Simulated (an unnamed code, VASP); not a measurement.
## One calculation of CeAg, two programs

The input POSCAR:

```
CeAg
1.0
    3.7566080000      0.0000000000      0.0000000000
    0.0000000000      3.7566080000      0.0000000000
    0.0000000000      0.0000000000      3.7566080000
Ag Ce
1 1
Direct
    0.0000000000      0.0000000000      0.0000000000
    0.5000000000      0.5000000000      0.5000000000
```

Contents of INCAR.step1:

```
SYSTEM = CeAg
PREC = Accurate ; ENCUT = 800
ISMEAR = -1 ; SIGMA = 0.0241
LREAL = .FALSE. ; LASPH = .TRUE.
NELM = 200 ; GGA = PE
ALGO = Normal ; EDIFF = 1E-5
LWAVE = .TRUE. ; LCHARG = .FALSE.
GGA_COMPAT = .FALSE. ; IBRION = 2
ISIF = 3 ; EDIFFG = -0.005
NELMIN = 4 ; NSW = 100
LMAXMIX = 6
```

The input INCAR.step2:

```
SYSTEM = CeAg
PREC = Accurate ; ENCUT = 800
EDIFF = 1E-7 ; ISMEAR = -1
SIGMA = 0.0241 ; LREAL = .FALSE.
LASPH = .TRUE. ; NELM = 200
ALGO = Normal ; ISIF = 3
LWAVE = .FALSE. ; LCHARG = .FALSE.
METAGGA = R2SCAN ; LMIXTAU = .TRUE.
IBRION = 2 ; NSW = 60
EDIFFG = -0.01 ; ISTART = 1
GGA_COMPAT = .FALSE. ; NELMIN = 4
LMAXMIX = 6
```

The input KPOINTS:

```
regular mesh
0
G
  5 5 5
  0 0 0
```

Input for the unnamed code:

```yaml
crystal:
  lattice:
    - [3.756608, 0.0, 0.0]
    - [0.0, 3.756608, 0.0]
    - [0.0, 0.0, 3.756608]
  atoms:
    - { symbol: Ag, position: [0.0, 0.0, 0.0] }
    - { symbol: Ce, position: [0.5, 0.5, 0.5] }
  symmetry: { tolerance: 0.0003 }
kpoints:
  mp_grid: { grid: [5, 5, 5], shift: [0, 0, 0] }
magnetization:
  spin_polarized: false
scf:
  occupations: { method: fermi_dirac, width: 0.0241 }
hamiltonian:
  pseudopotentials: { kind: paw }
  xc: r2scan
basis:
  ecutwfc: 500
output:
  forces: true
  stress: true
  eigenvalues: true
relax:
  max_steps: 40
  cell: {}
```

Alike in both runs: task relaxation of cell and atoms; functional r2SCAN; k mesh 5 × 5 × 5; occupations fermi-dirac, width 0.0241 eV; no spin polarisation.

|  | VASP | unnamed code |
| --- | --- | --- |
| version | VASP 6.6.1 | unnamed code |
| potentials or method | VASP PAW PBE potentials, release 64 (Ag, Ce) | PAW plane waves |
| plane-wave cutoff (eV) | 800 | 500 |
| valence electrons in the cell | 23 | 31 |

```tsv
	VASP	unnamed code	unnamed code less VASP
gap on the k mesh at the Fermi level, each at its own relaxed structure (eV)	none	none	-
relaxed volume (Å³/atom)	25.31	25.31	0.000
relaxed length of the cell vector where the two differ most in proportion (Å)	3.699	3.699	0.0000
```

VASP's potentials were made for PBE, not for r2SCAN. A gap of «none» marks a metal or a gap that the smearing closes. VASP's potentials hold 23 valence electrons a cell and the unnamed code's 31, so a difference there can come from the potentials and not from the codes.

Neither program's run includes spin-orbit coupling.
